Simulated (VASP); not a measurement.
A run of VASP 6.6.1 is set up as follows.

File INCAR:

```
  PREC = Accurate
  ENCUT = 600
  EDIFF = 1E-6
  ISMEAR = 1
  SIGMA = 0.0156
  LREAL = F
  LASPH = T
  NELM = 120
  ALGO = Normal
  ISIF = 2
  LWAVE = F
  LCHARG = T
  GGA = PE
  LELF = T
  LVHAR = T
  NBANDS = 34
  GGA_COMPAT = F
```

The input KPOINTS:

```
Automatic mesh
0
Gamma
  6 6 5
```

The input POSCAR:

```
SiO2
1.0
    4.9733370600      0.0000000000      0.0000000000
   -2.4866685300      4.3070404800      0.0000000000
    0.0000000000      0.0000000000      5.4319733300
Si O
3 6
Direct
    0.5000000000      0.0000000000      0.0000000000
    0.5000000000      0.5000000000      0.3333300000
    0.0000000000      0.5000000000      0.6666700000
    0.4157000000      0.2078500000      0.1666700000
    0.2078500000      0.4157000000      0.5000000000
    0.7921500000      0.2078500000      0.8333400000
    0.5843000000      0.7921500000      0.1666700000
    0.7921500000      0.5843000000      0.5000000000
    0.2078500000      0.7921500000      0.8333400000
```

Potentials or basis: VASP PAW PBE potentials, release 64 (Si, O).

Launch:

```sh
$ cat potpaw_PBE.64/Si/POTCAR potpaw_PBE.64/O/POTCAR > POTCAR
$ mpirun -np 1 vasp_std > vasp.out
```

Q: What does it give for the pressure?

A: 16.1 GPa.

Q: Predict the band gap on the k mesh.

A: 5.99 eV (least direct gap 6.20 eV).

Q: Predict the largest force.

A: 0.630 eV/Å.

Stress tensor (GPa, compression positive):
```
16.05  0.00  0.00
 0.00 16.05  0.00
 0.00  0.00 16.30
```

Caveat: the cell stands under pressure. Expect the measured gap to be larger: semilocal functionals such as PBE lack the derivative discontinuity.

Timing: the PBE single point behind this (9 atoms in its input) took 5.4 min on one MPI rank of virtual AMD Turin. The host was shared, so the time is rough.
